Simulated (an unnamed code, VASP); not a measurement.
Ti: VASP beside the unnamed code

```
Ti
1.0
     2.93749    0.00000    0.00000
    -1.46875    2.54394    0.00000
     0.00000    0.00000    4.65641
Ti
2
Direct
  0.33333 0.66667 0.25000
  0.66667 0.33333 0.75000
```

Alike in both runs: functional PBE; k mesh 12 × 12 × 8; occupations gaussian, width 0.1 eV; no spin polarisation.

The unnamed code relaxed the structure, and its values are those at the end. VASP's run is a single point on that final structure, the one shown.

|  | VASP | unnamed code |
| --- | --- | --- |
| version | VASP 6.6.1 | unnamed code |
| potentials or method | VASP PAW PBE potentials, release 64 (Ti_sv) | scalar-relativistic, plane waves, PAW |
| plane-wave cutoff (eV) | 520 | 420 |
| valence electrons in the cell | 24 | 24 |

The unnamed code gave:

| Property | Result |
| --- | --- |
| gap on the k mesh at the Fermi level (eV) | none |
| pressure (GPa) | 0.0 |

What did VASP give for the same quantities?

gap on the k mesh at the Fermi level (eV): none; pressure (GPa): -0.3.

A gap of «none» marks a metal or a gap that the smearing closes. The functional is the same, so the differences come from potentials, cutoffs and numerics.

Time and hardware:

- unnamed code: 5.3 s of wall time on 2 threads of an AMD EPYC 7B13 (Zen 3), started by `dft run input.yaml --threads 2 --pin off --max-ram 5120MiB --backend cpu --events-out ev --progress --plain --runs-dir out`.

Each run was timed once on a host shared with other jobs, which can slow it. The unnamed code's time covers its whole relaxation, of 4 steps. The unnamed code was a development build. These times show the scale of the cost.
